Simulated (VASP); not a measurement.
A run of VASP 6.6.1:

INCAR

```
PREC = Accurate ; ENCUT = 600
EDIFF = 1E-6 ; ISMEAR = -1
SIGMA = 0.02 ; LREAL = F
LASPH = T ; NELM = 60
ALGO = Normal ; ISIF = 3
LWAVE = F ; LCHARG = F
GGA = PS ; IBRION = 2
NSW = 80 ; EDIFFG = -0.005
```

Contents of KPOINTS:

```
regular mesh
0
Gamma
  10 10 10
```

File POSCAR:

```
NbAs
1.0
   -1.7362734856      1.7362734856      5.8797264817
    1.7362734856     -1.7362734856      5.8797264817
    1.7362734856      1.7362734856     -5.8797264817
Nb As
2 2
Direct
   -0.0010689457     -0.0010689457      0.0000000000
    0.7489310543      0.2489310543      0.5000000000
    0.4170689457      0.4170689457      0.0000000000
    0.1670689457      0.6670689457      0.5000000000
```

Potentials or basis: VASP PAW PBE potentials, release 64 (Nb_sv, As).

Run with:

```sh
$ cat potpaw_PBE.64/Nb_sv/POTCAR potpaw_PBE.64/As/POTCAR > POTCAR
$ mpirun -np 1 vasp_std > vasp.out
```

Hardware: 1 thread of Intel(R) Xeon(R) Platinum 8259CL CPU @ 2.50GHz (Skylake/Cascade Lake) (shared host).

Task: How long does it take, and how much memory?

Result: It took 56 min on 1 thread of Intel(R) Xeon(R) Platinum 8259CL CPU @ 2.50GHz (Skylake/Cascade Lake), with other jobs on the host, peak memory 0.53 GiB. Counts: scf iterations 55, k points 102, ion steps 7.
